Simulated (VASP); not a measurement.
In2Se3: single point with PBE+D3(BJ)

System: In2Se3, a slab with vacuum.

```
Se In
1.0
     4.05639    0.00000    0.00000
    -2.02820    3.51294    0.00000
     0.00000    0.00000   26.60000
Se In
3 2
Direct
  0.33333 0.66667 0.46002
  0.66667 0.33333 0.60256
  0.33333 0.66667 0.71532
  0.66667 0.33333 0.50751
  0.00000 0.00000 0.66537
```

| Item | Value |
| --- | --- |
| Program | VASP 6.6.1 |
| Task | single point |
| Functional | PBE |
| Dispersion | D3(BJ) |
| Potentials or basis | VASP PAW PBE potentials, release 64 (Se, In_d) |
| Cutoff | 400 eV |
| k mesh | 12 × 12 × 1 |
| Occupations | gaussian, width 0.04 eV |
| Spin | no spin polarisation |

```yaml
Largest_force: 0.024 eV/Å
Band_gap_on_the_k_mesh: 0.83 eV (least direct gap 0.92 eV)
Dispersion_energy_per_atom: -0.251 eV
```

Forces on the atoms (eV/Å):
```
Se   0.000  0.000  0.024
Se   0.000  0.000 -0.015
Se   0.000  0.000  0.009
In   0.000  0.000 -0.019
In   0.000  0.000  0.001
```

Levels at points of the mesh, in eV from the valence-band top:
```csv
k point,band 19,band 20,band 21,band 22,band 23,band 24,band 25,band 26
"(0.00, 0.00, 0.00)",-0.38,-0.38,-0.08,-0.08,0.83,2.02,3.59,4.70
"(0.50, 0.00, 0.00)",-1.95,-1.72,-0.71,-0.17,1.54,1.92,2.90,4.65
```

Wall time 7.9 min on 1 thread of Intel Xeon 8481C, with other jobs on the host, peak memory 0.44 GiB.

Caveat: spin-orbit coupling is left out, which moves the levels of the heavy elements.
